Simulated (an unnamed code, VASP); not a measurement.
Sr3Bi: VASP beside the unnamed code

```
CELL_PARAMETERS angstrom
4.76701 0.00000 0.00000
-2.38350 4.12835 0.00000
0.00000 0.00000 10.88432
ATOMIC_POSITIONS crystal
Sr 0.66667 0.33333 0.50000
Sr 0.33333 0.66667 0.17334
Sr 0.33333 0.66667 0.82666
Bi 0.66667 0.33333 0.00000
```

Change from the starting cell: species swapped into the ZnCu3 type (P-6m2, No. 187).

Alike in both runs: functional PBE; k mesh 12 × 12 × 4; occupations gaussian, width 0.1 eV; no spin polarisation.

The unnamed code relaxed the structure, and its values are those at the end. VASP's run is a single point on that final structure, the one shown.

|  | VASP | unnamed code |
| --- | --- | --- |
| version | VASP 6.6.1 | unnamed code |
| potentials or method | VASP PAW PBE potentials, release 64 (Sr_sv, Bi_d) | scalar-relativistic, plane waves, PAW |
| plane-wave cutoff (eV) | 520 | 420 |
| valence electrons in the cell | 45 | 45 |

The unnamed code gave:

```
gap on the k mesh at the Fermi level (eV) : none
pressure (GPa)                            : 0.0
rms of the force components (eV/Å)        : 0.001
```

What did VASP give for the same quantities?

gap on the k mesh at the Fermi level (eV): none; pressure (GPa): 0.3; rms of the force components (eV/Å): 0.012.

A gap of «none» marks a metal or a gap that the smearing closes.

Spin-orbit coupling is off throughout.

Run times:

|  | VASP | unnamed code |
| --- | --- | --- |
| wall time | not given | 130 s |
| run on | 1 core | 1 thread |
| processor | Intel Xeon 6975P-C (Granite Rapids) | Arm Neoverse V1 |
| launch command | `mpirun -np 1 vasp_std > vasp.out` | `dft run input.yaml --threads 1 --pin off --max-ram 2560MiB --backend cpu --events-out ev --progress --plain --runs-dir out` |

Each time is that of a single run on a host shared with other jobs, which can slow it. The unnamed code's time covers its whole relaxation, of 4 steps. The unnamed code was a development build. These times show the scale of the cost.
